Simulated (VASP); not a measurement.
# B2P5 (Pmmm) in VASP: single point with PBE

Aim: the single point of B2P5 with PBE.

All numbers are computed with VASP 6.6.1; they aren't measurements. Logs are shortened: lines on timing, memory, paths and dates and some standing lists are left out, and cuts for length are marked.

### Step 1. The cell of the first run

It takes space group Pmmm (No. 47, orthorhombic). Conventional cell: a = 3.985 Å, b = 4.128 Å, c = 6.416 Å, α = 90.00°, β = 90.00°, γ = 90.00°. Within 2.7 Å of B (site symmetry mmm) lie 6 P at 2.06 to 2.33 Å. Within 2.6 Å of B (site symmetry mmm) lie 6 P at 1.99 to 2.06 Å. P (site symmetry mm2) has 3 B at 2.00 to 2.33 Å and 1 P at 2.42 Å within 2.7 Å. P (site symmetry mmm) has 2 B at 2.06 Å within 2.7 Å. Within 2.6 Å of P (site symmetry mmm) lie 2 B at 1.99 Å. Within 2.7 Å of P (site symmetry mmm) lie 2 B at 2.06 Å.

The cell was generated, and may not be a known phase.

### Step 2. Single point, PBE

Contents of INCAR:

```
SYSTEM = B2P5
PREC = Accurate ; ENCUT = 500
EDIFF = 1E-6 ; ISMEAR = 0
SIGMA = 0.2 ; LREAL = .False.
LASPH = .True. ; NELM = 120
ALGO = Normal ; ISIF = 2
LWAVE = .False. ; LCHARG = .True.
GGA = PE ; LELF = .True.
LVHAR = .True. ; NBANDS = 24
GGA_COMPAT = .False.
```

Contents of KPOINTS:

```
regular mesh
0
Gamma
  4 4 3
  0 0 0
```

Contents of POSCAR:

```
B2P5
1.0
    3.9851758678      0.0000000000      0.0000000000
    0.0000000000      4.1275997646      0.0000000000
    0.0000000000      0.0000000000      6.4159908759
B P
2 5
Direct
    0.5000000000      0.0000000000      0.5000000000
    0.0000000000      0.0000000000      0.0000000000
    0.0000000000      0.0000000000      0.3117246487
    0.0000000000      0.0000000000      0.6882753513
    0.5000000000      0.5000000000      0.5000000000
    0.5000000000      0.0000000000      0.0000000000
    0.0000000000      0.5000000000      0.0000000000
```

Potentials or basis: VASP PAW PBE potentials, release 64 (B, P).

The run is started by

```bash
> cat potpaw_PBE.64/B/POTCAR potpaw_PBE.64/P/POTCAR > POTCAR
> mpirun -np 1 vasp_std > vasp.out
```

OUTCAR:

```text
SYSTEM = B2P5
   PREC = Accurate
   ENCUT = 500
   EDIFF = 1E-6
   ISMEAR = 0
   LREAL = .False.
   LASPH = .True.
   NELM = 120
   ISIF = 2
   GGA = PE

 ion  position               nearest neighbor table
   1  0.500  0.000  0.500-   5 2.06   5 2.06   3 2.33   4 2.33   3 2.33   4 2.33
   2  0.000  0.000  0.000-   6 1.99   6 1.99   3 2.00   4 2.00   7 2.06   7 2.06
   3  0.000  0.000  0.312-   2 2.00   1 2.33   1 2.33   4 2.42   6 2.82   6 2.82   7 2.87   7 2.87

   4  0.000  0.000  0.688-   2 2.00   1 2.33   1 2.33   3 2.42   6 2.82   6 2.82   7 2.87   7 2.87

   5  0.500  0.500  0.500-   1 2.06   1 2.06
   6  0.500  0.000  0.000-   2 1.99   2 1.99   4 2.82   3 2.82   3 2.82   4 2.82   7 2.87   7 2.87
                             7 2.87   7 2.87
   7  0.000  0.500  0.000-   2 2.06   2 2.06   6 2.87   6 2.87   6 2.87   6 2.87   4 2.87   3 2.87
                             4 2.87   3 2.87

  LATTYP: Found a simple orthorhombic cell.
 ALAT       =     3.9851758678
 B/A-ratio  =     1.0357384220
 C/A-ratio  =     1.6099642999

  Lattice vectors:

 A1 = (   3.9851758678,   0.0000000000,   0.0000000000)
 A2 = (   0.0000000000,   4.1275997646,   0.0000000000)
 A3 = (   0.0000000000,   0.0000000000,   6.4159908759)

Analysis of symmetry for initial positions (statically):
=====================================================================
 Subroutine PRICEL returns:
 Original cell was already a primitive cell.

 Routine SETGRP: Setting up the symmetry group for a
 simple orthorhombic supercell.

 Subroutine GETGRP returns: Found  8 space group operations
 (whereof  8 operations were pure point group operations)
 out of a pool of  8 trial point group operations.

The static configuration has the point symmetry D_2h.

Analysis of symmetry for dynamics (positions and initial velocities):
=====================================================================
 Subroutine PRICEL returns:
 Original cell was already a primitive cell.

 Routine SETGRP: Setting up the symmetry group for a
 simple orthorhombic supercell.

 Subroutine GETGRP returns: Found  8 space group operations
 (whereof  8 operations were pure point group operations)
 out of a pool of  8 trial point group operations.

The dynamic configuration has the point symmetry D_2h.

 Subroutine INISYM returns: Found  8 space group operations
 (whereof  8 operations are pure point group operations),
 and found     1 'primitive' translations

----------------------------------------------------------------------------------------

                                     Primitive cell

  volume of cell :     105.5380

  direct lattice vectors                    reciprocal lattice vectors
     3.985175868  0.000000000  0.000000000     0.250929955  0.000000000  0.000000000
     0.000000000  4.127599765  0.000000000     0.000000000  0.242271552  0.000000000
     0.000000000  0.000000000  6.415990876     0.000000000  0.000000000  0.155860571

  length of vectors
     3.985175868  4.127599765  6.415990876     0.250929955  0.242271552  0.155860571

  position of ions in fractional coordinates (direct lattice)
     0.500000000  0.000000000  0.500000000
     0.000000000  0.000000000  0.000000000
     0.000000000  0.000000000  0.311724649
     0.000000000  0.000000000  0.688275351
     0.500000000  0.500000000  0.500000000
     0.500000000  0.000000000  0.000000000
     0.000000000  0.500000000  0.000000000

  ion indices of the primitive-cell ions
   primitive index   ion index
                 1           1
                 2           2
                 3           3
                 4           4
                 5           5
                 6           6
                 7           7

----------------------------------------------------------------------------------------

 KPOINTS: regular mesh

Automatic generation of k-mesh.
 Grid dimensions read from file:
 generate k-points for:    4    4    3

 Generating k-lattice:

  Cartesian coordinates                     Fractional coordinates (reciprocal lattice)
     0.062732489  0.000000000  0.000000000     0.250000000  0.000000000  0.000000000
     0.000000000  0.060567888  0.000000000     0.000000000  0.250000000  0.000000000
     0.000000000  0.000000000  0.051953524     0.000000000  0.000000000  0.333333333

  Length of vectors
     0.062732489  0.060567888  0.051953524

  Shift w.r.t. Gamma in fractional coordinates (k-lattice)
     0.000000000  0.000000000  0.000000000

 Subroutine IBZKPT returns following result:
 ===========================================

 Found     18 irreducible k-points:

 Following reciprocal coordinates:
            Coordinates               Weight
  0.000000  0.000000  0.000000      1.000000
  0.250000  0.000000  0.000000      2.000000
  0.500000  0.000000  0.000000      1.000000
  0.000000  0.250000  0.000000      2.000000
  0.250000  0.250000  0.000000      4.000000
  0.500000  0.250000  0.000000      2.000000
[... 10 lines left out ...]
  0.250000  0.500000  0.333333      4.000000
  0.500000  0.500000  0.333333      2.000000
   k-points           NKPTS =     18   k-points in BZ     NKDIM =     18   number of bands    NBANDS=     24
   number of dos      NEDOS =    301   number of ions     NIONS =      7
   total plane-waves  NPLWV =  43200
   dimension x,y,z NGX =    30 NGY =   30 NGZ =   48
   dimension x,y,z NGXF=    60 NGYF=   60 NGZF=   96
   ions per type =               2   5
   NGX,Y,Z   is equivalent  to a cutoff of  12.51, 12.08, 12.44 a.u.
   NGXF,Y,Z  is equivalent  to a cutoff of  25.03, 24.17, 24.87 a.u.
 SYSTEM =  B2P5
   PREC   = accura    normal or accurate (medium, high low for compatibility)
   ISTART =      0    job   : 0-new  1-cont  2-samecut
   ICHARG =      2    charge: 1-file 2-atom 10-const
   ISPIN  =      1    spin polarized calculation?
   LNONCOLLINEAR =      F non collinear calculations
   LSORBIT =      F    spin-orbit coupling
   LASPH  =      T    aspherical Exc in radial PAW
   ENCUT  =  500.0 eV  36.75 Ry    6.06 a.u.   7.27  7.53 11.70*2*pi/ulx,y,z
   NELM   =    120;   NELMIN=  2; NELMDL= -5     # of ELM steps
   EDIFF  = 0.1E-05   stopping-criterion for ELM
   LREAL  =      F    real-space projection
   EDIFFG = 0.1E-04   stopping-criterion for IOM
   NSW    =      0    number of steps for IOM
   IBRION =     -1    ionic relax: 0-MD 1-quasi-New 2-CG
   NFREE  =      0    steps in history (QN), initial steepest desc. (CG)
   ISIF   =      2    stress and relaxation
   ISYM   =      2    0-nonsym 1-usesym 2-fastsym
   POTIM  = 0.5000    time-step for ionic-motion
   TEBEG  =    0.0;   TEEND  =   0.0 temperature during run
   PSTRESS=    0.0 pullay stress
   NELECT =      31.0000    total number of electrons
   NUPDOWN=      -1.0000    fix difference up-down
   EMIN   =  10.00;   EMAX   =-10.00  energy-range for DOS
   EFERMI =   0.00;   METHOD = LEGACY
   ISMEAR =     0;   SIGMA  =   0.20  broadening in eV -4-tet -1-fermi 0-gaus
   EFERMI_NEDOS =   21; number of points for ismear=-14 and -15
   IALGO  =     38    algorithm
   IMIX   =      4    mixing-type and parameters
     AMIX     =   0.40;   BMIX     =  1.00
     AMIX_MAG =   1.60;   BMIX_MAG =  1.00
  volume/ion in A,a.u.               =      15.08       101.74
  Fermi-wavevector in a.u.,A,eV,Ry     =   1.088243  2.056481 16.113003  1.184272
  Thomas-Fermi vector in A             =   2.224420
   LORBIT       =      0    0 simple, 1 ext, 2 COOP (PROOUT), +10 PAW based schemes
   GGA     = PE    functional components
   LHFCALC =     F    Hartree Fock is set to
   AEXX    =    0.0000 exact exchange contribution
   IVDW    =     0    specifies the selected vdW correction
   LEPSILON=     F    determine dielectric tensor
   LRPA    =     F    only Hartree local field effects (RPA)
 non-spin polarized calculation
 Gauss-broadening in eV      SIGMA  =   0.20
  energy-cutoff  :      500.00
  volume of cell :      105.54
 maximum number of plane-waves:      2708
 NGX is ok and might be reduce to    30

 number of electron      30.9999996 magnetization

 Free energy of the ion-electron system (eV)
  ---------------------------------------------------
  ext. energy  EPLUGINS =         0.00000000
  ---------------------------------------------------
  free energy    TOTEN  =       -32.41072450 eV

  energy without entropy =      -32.33853399  energy(sigma->0) =      -32.37462925

 E-fermi :   6.6564     XC(G=0): -10.4734

 val. band max:        6.6413740343   @ k =   0.2500   0.0000   0.3333
 cond. band min:       6.6972504085   @ k =   0.0000   0.2500   0.3333
 fundamental gap:      0.0558763742
 Fermi energy:         6.6564196038

 k-point     1 :       0.0000    0.0000    0.0000
  band No.  band energies     occupation
      1      -8.8267      2.00000
      2      -6.3514      2.00000
      3      -4.5497      2.00000
      4      -1.8327      2.00000
      5      -1.1014      2.00000
      6      -0.4644      2.00000
[... 16 lines left out ...]
     23      11.1902      0.00000
     24      11.9594      0.00000

 k-point     2 :       0.2500    0.0000    0.0000
  band No.  band energies     occupation
      1      -8.3824      2.00000
      2      -5.9090      2.00000
      3      -4.2465      2.00000
      4      -3.9429      2.00000
      5      -2.5997      2.00000
      6      -0.1450      2.00000
[... 16 lines left out ...]
     23      10.8791      0.00000
     24      11.4560      0.00000

 k-point     3 :       0.5000    0.0000    0.0000
  band No.  band energies     occupation
      1      -7.5848      2.00000
      2      -5.7903      2.00000
      3      -4.4875      2.00000
      4      -4.4324      2.00000
      5      -3.8545      2.00000
      6       0.3001      2.00000
[... 16 lines left out ...]
     23      11.0907      0.00000
     24      12.0318      0.00000

 k-point     4 :       0.0000    0.2500    0.0000
  band No.  band energies     occupation
      1      -8.4713      2.00000
      2      -5.9384      2.00000
      3      -4.3633      2.00000
      4      -3.8588      2.00000
      5      -2.6067      2.00000
      6      -0.2498      2.00000
[... 16 lines left out ...]
     23      11.0033      0.00000
     24      12.8460      0.00000

 k-point     5 :       0.2500    0.2500    0.0000
  band No.  band energies     occupation
      1      -8.0274      2.00000
      2      -5.5038      2.00000
      3      -4.0670      2.00000
      4      -3.8194      2.00000
      5      -3.6982      2.00000
      6      -1.8774      2.00000
[... 16 lines left out ...]
     23      10.5666      0.00000
     24      11.5521      0.00000

 k-point     6 :       0.5000    0.2500    0.0000
  band No.  band energies     occupation
      1      -7.2249      2.00000
      2      -5.4506      2.00000
      3      -4.3340      2.00000
      4      -4.2721      2.00000
      5      -3.6872      2.00000
      6      -2.4139      2.00000
[... 16 lines left out ...]
     23      11.2541      0.00000
     24      11.8380      0.00000
[... 217 lines left out ...]
 k-point    15 :       0.5000    0.2500    0.3333
  band No.  band energies     occupation
      1      -6.9616      2.00000
      2      -5.5604      2.00000
      3      -5.2170      2.00000
      4      -4.6280      2.00000
      5      -2.9523      2.00000
      6      -1.1810      2.00000
[... 16 lines left out ...]
     23      11.0775      0.00000
     24      11.9737      0.00000

 k-point    16 :       0.0000    0.5000    0.3333
  band No.  band energies     occupation
      1      -7.6482      2.00000
      2      -6.3316      2.00000
      3      -5.0882      2.00000
      4      -4.3150      2.00000
      5      -2.2625      2.00000
      6       0.0241      2.00000
[... 16 lines left out ...]
     23      10.2016      0.00000
     24      10.7137      0.00000

 k-point    17 :       0.2500    0.5000    0.3333
  band No.  band energies     occupation
      1      -7.1908      2.00000
      2      -5.9330      2.00000
      3      -4.8418      2.00000
      4      -4.1181      2.00000
      5      -3.0112      2.00000
      6      -1.9965      2.00000
[... 16 lines left out ...]
     23      11.4016      0.00000
     24      11.5348      0.00000

 k-point    18 :       0.5000    0.5000    0.3333
  band No.  band energies     occupation
      1      -6.3217      2.00000
      2      -5.2115      2.00000
      3      -4.8553      2.00000
      4      -4.5362      2.00000
      5      -3.9052      2.00000
      6      -2.8889      2.00000
[... 16 lines left out ...]
     23      11.1112      0.00000
     24      11.1138      0.00000

------------------------ aborting loop because EDIFF is reached ----------------------------------------

  FORCE on cell =-STRESS in cart. coord.  units (eV):
  Direction    XX          YY          ZZ          XY          YZ          ZX
  --------------------------------------------------------------------------------------
  -------------------------------------------------------------------------------------
  Total       -0.1155798     -0.0274416     -0.1708872      0.0000000      0.0000000      0.0000000
  in kB       -1.7546233     -0.4165929     -2.5942475      0.0000000      0.0000000      0.0000000
  external PRESSURE =      -1.5884879 kB  Pullay stress =       0.0000000 kB

 VOLUME and BASIS-vectors are now :
 -----------------------------------------------------------------------------
  energy-cutoff  :      500.00
  volume of cell :      105.54
      direct lattice vectors                 reciprocal lattice vectors
     3.985175868  0.000000000  0.000000000     0.250929955  0.000000000  0.000000000
     0.000000000  4.127599765  0.000000000     0.000000000  0.242271552  0.000000000
     0.000000000  0.000000000  6.415990876     0.000000000  0.000000000  0.155860571

 POSITION                                       TOTAL-FORCE (eV/Angst)
 -----------------------------------------------------------------------------------
      1.99259      0.00000      3.20800         0.000000     -0.000000      0.000000
      0.00000      0.00000      0.00000         0.000000     -0.000000      0.000000
      0.00000      0.00000      2.00002        -0.000000      0.000000     -0.040287
      0.00000      0.00000      4.41597         0.000000      0.000000      0.040287
      1.99259      2.06380      3.20800         0.000000     -0.000000      0.000000
      1.99259      0.00000      0.00000         0.000000     -0.000000      0.000000
      0.00000      2.06380      0.00000         0.000000     -0.000000      0.000000
 -----------------------------------------------------------------------------------
    total drift:                                0.000000     -0.000000     -0.000000

  FREE ENERGIE OF THE ION-ELECTRON SYSTEM (eV)
  ---------------------------------------------------
  free  energy   TOTEN  =       -32.4107244978 eV

  energy  without entropy=      -32.3385339925  energy(sigma->0) =      -32.37462925
```

Run time: 58 s. Hardware: 1 thread of Intel Xeon 8481C, shared host; peak memory 0.2 GiB.

What came out:

* Free energy: -32.4107 eV
* Pressure: -0.2 GPa
* Largest force: 0.040 eV/Å
* Band gap on the k mesh: zero (an odd number of electrons rules out a gap without spin polarisation)

Forces on the atoms (eV/Å):
```
B    0.000  0.000  0.000
B    0.000  0.000  0.000
P    0.000  0.000 -0.040
P    0.000  0.000  0.040
P    0.000  0.000  0.000
P    0.000  0.000  0.000
P    0.000  0.000  0.000
```

Caveat: the k points lie up to 0.39 Å⁻¹ apart, too coarse for converged energies and pressures of a metal; an odd number of electrons without spin polarisation forces a metal; a magnetic or distorted state may lie lower.

The gap in the log of VASP goes by the Fermi energy; the results here count the filled bands.